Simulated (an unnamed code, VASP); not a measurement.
## One calculation of GaAs, two programs

INCAR

```
ALGO = Normal ; EDIFF = 1E-6
ENCUT = 520 ; GGA = PS
ISIF = 2 ; ISMEAR = -1
LASPH = T ; LCHARG = T
LELF = T ; LREAL = F
LVHAR = T ; LWAVE = F
NBANDS = 16 ; NELM = 80
PREC = Accurate ; SIGMA = 0.15
```

The input KPOINTS:

```
k-points
0
Gamma
  14 14 14
```

POSCAR

```
GaAs
1.0
    3.2719000000      0.0000000000      0.0000000000
    0.0000000000      3.2719000000      0.0000000000
    0.0000000000      0.0000000000      3.2719000000
Ga As
1 1
Direct
    0.0000000000      0.0000000000      0.0000000000
    0.5000000000      0.5000000000      0.5000000000
```

Input for the unnamed code:

```yaml
crystal:
  lattice:
    - [3.2719, 0.0, 0.0]
    - [0.0, 3.2719, 0.0]
    - [0.0, 0.0, 3.2719]
  atoms:
    - { symbol: Ga, position: [0.0, 0.0, 0.0] }
    - { symbol: As, position: [0.5, 0.5, 0.5] }
basis:
  ecutwfc: 420
kpoints:
  mp_grid: { grid: [14, 14, 14] }
hamiltonian:
  xc: pbesol
scf:
  occupations: { method: fermi_dirac, width: 0.15 }
output:
  forces: true
  stress: true
  eigenvalues: true
```

Alike in both runs: task single point; functional PBEsol; k mesh 14 × 14 × 14; occupations fermi-dirac, width 0.15 eV; no spin polarisation.

|  | VASP | unnamed code |
| --- | --- | --- |
| version | VASP 6.6.1 | unnamed code |
| potentials or method | VASP PAW PBE potentials, release 64 (Ga_d, As) | scalar-relativistic, plane waves, PAW |
| plane-wave cutoff (eV) | 520 | 420 |
| valence electrons in the cell | 18 | 28 |

```tsv
	VASP	unnamed code	unnamed code less VASP
gap on the k mesh at the Fermi level (eV)	none	none	-
pressure (GPa)	2.9	2.6	-0.31
```

VASP's potentials were made for PBE, not for PBEsol. A gap of «none» marks a metal or a gap that the smearing closes. VASP's potentials hold 18 valence electrons a cell and the unnamed code's 28, so a difference there can come from the potentials and not from the codes.

Run times:

- unnamed code: 5 s of wall time on 1 thread of an Arm Neoverse V2, started by `dft run input.yaml --threads 1 --pin off --max-ram 1228MiB --backend cpu --events-out ev --progress --plain --runs-dir out`.

Each time is that of a single run on a host shared with other jobs, which can slow it. A run may also have computed things that aren't shown. The unnamed code was a development build.
